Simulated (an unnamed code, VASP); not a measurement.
# One calculation of As, two programs

INCAR

```
  PREC = Accurate
  ENCUT = 510
  EDIFF = 1E-7
  ISMEAR = 0
  SIGMA = 0.1
  LREAL = F
  LASPH = T
  NELM = 120
  ALGO = Normal
  ISIF = 3
  LWAVE = F
  LCHARG = F
  GGA = PE
  IBRION = 2
  NSW = 90
  EDIFFG = -0.04
  GGA_COMPAT = F
  NELMIN = 4
```

KPOINTS

```
regular mesh
0
Gamma
  6 4 6
```

POSCAR

```
As
1.0
    3.1822968234      0.0000000000      0.0000000000
    2.2615041862      4.4584239677      0.0000000000
    1.0749944224      0.7433682491      3.0593898759
As
2
Direct
    0.3044772220      0.0197831568      0.1766258656
    0.6255773498      0.1397033230      0.2906067863
```

Input for the unnamed code:

```yaml
crystal:
  lattice:
    - [3.1822968234, 0.0, 0.0]
    - [2.2615041862, 4.4584239677, 0.0]
    - [1.0749944224, 0.7433682491, 3.0593898759]
  atoms:
    - { symbol: As, position: [0.304477222, 0.0197831568, 0.1766258656] }
    - { symbol: As, position: [0.6255773498, 0.139703323, 0.2906067863] }
basis:
  ecutwfc: 420
kpoints:
  mp_grid: { grid: [6, 4, 6] }
hamiltonian:
  xc: pbe
scf:
  occupations: { method: gaussian, width: 0.1 }
  lower_state_search: "off"
output:
  forces: true
  stress: true
  eigenvalues: true
relax:
  adjacent_minimum: "off"
  f_tol: 0.04
  max_steps: 70
  cell: { stress_tol: 0.4 }
```

Alike in both runs: task relaxation of cell and atoms; functional PBE; k mesh 6 × 4 × 6; occupations gaussian, width 0.1 eV; no spin polarisation.

```csv
,VASP,unnamed code
version,VASP 6.6.1,unnamed code
potentials or method,"VASP PAW PBE potentials, release 64 (As_d)","scalar-relativistic, plane waves, PAW"
plane-wave cutoff (eV),510,420
valence electrons in the cell,30,30
```

VASP gave:

```
gap on the k mesh at the Fermi level, each at its own relaxed structure (eV)  : none
relaxed volume (Å³/atom)                                                      : 25.34
relaxed length of the cell vector where the two differ most in proportion (Å) : 3.765
```

Question: What did the unnamed code give for the same quantities?

Answer: gap on the k mesh at the Fermi level, each at its own relaxed structure (eV): none; relaxed volume (Å³/atom): 27.26; relaxed length of the cell vector where the two differ most in proportion (Å): 5.968.

A gap of «none» marks a metal or a gap that the smearing closes. One of these differences is far larger than is usual between the two programs; its cause wasn't traced.

The k mesh is coarse, so the values compare programs but aren't converged. Noted on VASP's run: the volume moved by over 15 %.
